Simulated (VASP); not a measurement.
Write the native input for VASP 6.6.1 that does the following.

| Quantity | Value |
| --- | --- |
| Task | single point |
| Functional | PBE |
| Potentials or basis | VASP PAW PBE potentials, release 64 (Nb_sv, C) |
| Cutoff | 600 eV |
| k mesh | 10 × 10 × 10 |
| Occupations | gaussian, width 0.028 eV |
| Spin | no spin polarisation |
| Dipole correction | no |
| Further INCAR settings | ALGO = Normal; EDIFF = 1e-06; NBANDS = 16 |

The structure of NbC lies in POSCAR:

```
NbC
1.0
    0.0000000000      2.2345500000      2.2345500000
    2.2345500000      0.0000000000      2.2345500000
    2.2345500000      2.2345500000      0.0000000000
Nb C
1 1
Direct
    0.0000000000      0.0000000000      0.0000000000
    0.5000000000      0.5000000000      0.5000000000
```

The input as run:

INCAR

```
SYSTEM = NbC
PREC = Accurate
ENCUT = 600
EDIFF = 1E-6
ISMEAR = 0
SIGMA = 0.028000000000000004
LREAL = .FALSE.
LASPH = .TRUE.
NELM = 120
ALGO = Normal
ISIF = 2
LWAVE = .FALSE.
LCHARG = .FALSE.
GGA = PE
NBANDS = 16
GGA_COMPAT = .FALSE.
```

KPOINTS

```
regular mesh
0
G
  10 10 10
  0 0 0
```

Potentials or basis: VASP PAW PBE potentials, release 64 (Nb_sv, C).

Launch:

```bash
$ cat potpaw_PBE.64/Nb_sv/POTCAR potpaw_PBE.64/C/POTCAR > POTCAR
$ mpirun -np 1 vasp_std > vasp.out
```

Results of the run:

| Property | Result |
| --- | --- |
| Pressure | 2.5 GPa |
| Band gap on the k mesh | zero (an odd number of electrons rules out a gap without spin polarisation) |

Caveat: an odd number of electrons without spin polarisation forces a metal; a magnetic or distorted state may lie lower.

Run time: 20 s on 1 thread of Intel(R) Xeon(R) Platinum 8259CL CPU @ 2.50GHz (Skylake/Cascade Lake) (shared host), peak memory 0.17 GiB.
